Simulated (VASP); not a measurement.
**Ti6N5: single point with PBE**

The system is Ti6N5, a slab with vacuum.

```
Ti N
1.0
     3.00287    0.00000    0.00000
    -1.50144    2.60056    0.00000
     0.00000    0.00000   33.63065
Ti N
6 5
Direct
  0.00000 0.00000 0.17841
  0.66667 0.33333 0.24774
  0.33333 0.66667 0.32207
  0.00000 0.00000 0.39389
  0.66667 0.33333 0.46797
  0.33333 0.66667 0.53728
  0.33333 0.66667 0.21109
  0.00000 0.00000 0.28500
  0.66667 0.33333 0.35793
  0.33333 0.66667 0.43094
  0.00000 0.00000 0.50516
```

```
Program             : VASP 6.6.1
Task                : single point
Functional          : PBE
Potentials or basis : VASP PAW PBE potentials, release 64 (Ti_sv, N)
Cutoff              : 520 eV
k mesh              : 15 × 15 × 1
Occupations         : methfessel-paxton, width 0.1 eV
Spin                : no spin polarisation
```

The largest force is 0.227 eV/Å. The band gap on the k mesh is zero (an odd number of electrons rules out a gap without spin polarisation).

Forces in eV/Å, atoms in the order of the input:
```
Ti   0.000  0.000 -0.061
Ti   0.000  0.000 -0.005
Ti   0.000  0.000  0.028
Ti   0.000  0.000 -0.062
Ti   0.000  0.000  0.118
Ti   0.000  0.000  0.183
N    0.000  0.000  0.036
N    0.000  0.000 -0.012
N    0.000  0.000  0.025
N    0.000  0.000 -0.024
N    0.000  0.000 -0.227
```

Levels at points of the mesh, in eV from the Fermi level:
| k point | band 46 | band 47 | band 48 | band 49 | band 50 | band 51 | band 52 | band 53 |
| --- | --- | --- | --- | --- | --- | --- | --- | --- |
| (0.00, 0.00, 0.00) | -0.67 | -0.43 | -0.43 | -0.33 | 0.03 | 0.03 | 0.13 | 0.43 |

Run time: 42 min on 1 thread of Oxide Virtual Turin-like Processor, with other jobs on the host, peak memory 0.53 GiB.

Caveat: an odd number of electrons without spin polarisation forces a metal; a magnetic or distorted state may lie lower.
